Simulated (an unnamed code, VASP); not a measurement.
Two plane-wave programs on SiRu2

Contents of INCAR:

```
  PREC = Accurate
  ENCUT = 520
  EDIFF = 1E-6
  ISMEAR = 0
  SIGMA = 0.1
  LREAL = False
  LASPH = True
  NELM = 80
  ALGO = Normal
  ISIF = 2
  LWAVE = False
  LCHARG = False
  GGA = PE
  NBANDS = 23
```

KPOINTS

```
regular mesh
0
Gamma
  6 6 4
```

File POSCAR:

```
SiRu2
1.0
    3.3107035600      0.0000000000      0.0000000000
   -1.6553517800      2.8671533900      0.0000000000
    0.0000000000      0.0000000000      5.1966848700
Si Ru
1 2
Direct
    0.6666666700      0.3333333300      0.5000000000
    0.3333333300      0.6666666700      0.2056766900
    0.3333333300      0.6666666700      0.7943233100
```

Input for the unnamed code:

```yaml
crystal:
  lattice:
    - [3.31070356, 0.0, 0.0]
    - [-1.65535178, 2.86715339, 0.0]
    - [0.0, 0.0, 5.19668487]
  atoms:
    - { symbol: Si, position: [0.66666667, 0.33333333, 0.5] }
    - { symbol: Ru, position: [0.33333333, 0.66666667, 0.20567669] }
    - { symbol: Ru, position: [0.33333333, 0.66666667, 0.79432331] }
basis:
  ecutwfc: 420
kpoints:
  mp_grid: { grid: [6, 6, 4] }
hamiltonian:
  xc: pbe
scf:
  occupations: { method: gaussian, width: 0.1 }
  lower_state_search: "off"
output:
  forces: true
  stress: true
  eigenvalues: true
```

Alike in both runs: task single point; functional PBE; k mesh 6 × 6 × 4; occupations gaussian, width 0.1 eV; no spin polarisation.

|  | VASP | unnamed code |
| --- | --- | --- |
| version | VASP 6.6.1 | unnamed code |
| potentials or method | VASP PAW PBE potentials, release 64 (Si, Ru_pv), cutoff 520 eV | scalar-relativistic, plane waves, PAW |
| valence electrons in the cell | 32 | 36 |

```csv
,VASP,unnamed code,unnamed code less VASP
gap on the k mesh at the Fermi level (eV),none,none,-
pressure (GPa),0.7,0.1,-0.53
"traceless stress, the component that is largest in VASP (GPa)",30.16,28.60,-1.558
rms of the force components (eV/Å),1.962,1.811,-0.1508
```

Atom by atom the forces differ by 0.151 eV/Å (rms over components). A gap of «none» marks a metal or a gap that the smearing closes. VASP's potentials hold 32 valence electrons a cell and the unnamed code's 36, so a difference there can come from the potentials and not from the codes.

The k mesh is coarse, so the values compare programs but aren't converged.

Run times:

|  | unnamed code | VASP |
| --- | --- | --- |
| wall time | 1.3 s | not given |
| run on | 1 thread | 1 core |
| processor | Intel Xeon Platinum 8488C (Sapphire Rapids) | Intel Xeon 8259CL |
| launch command | `dft run input.yaml --threads 1 --pin off --max-ram 2560MiB --backend cpu --events-out ev --progress --plain --runs-dir out` | `mpirun -np 1 vasp_std > vasp.out` |

Each time is that of a single run on a shared host, so it is rough. A time includes anything else that the run computed. The unnamed code was a development build.
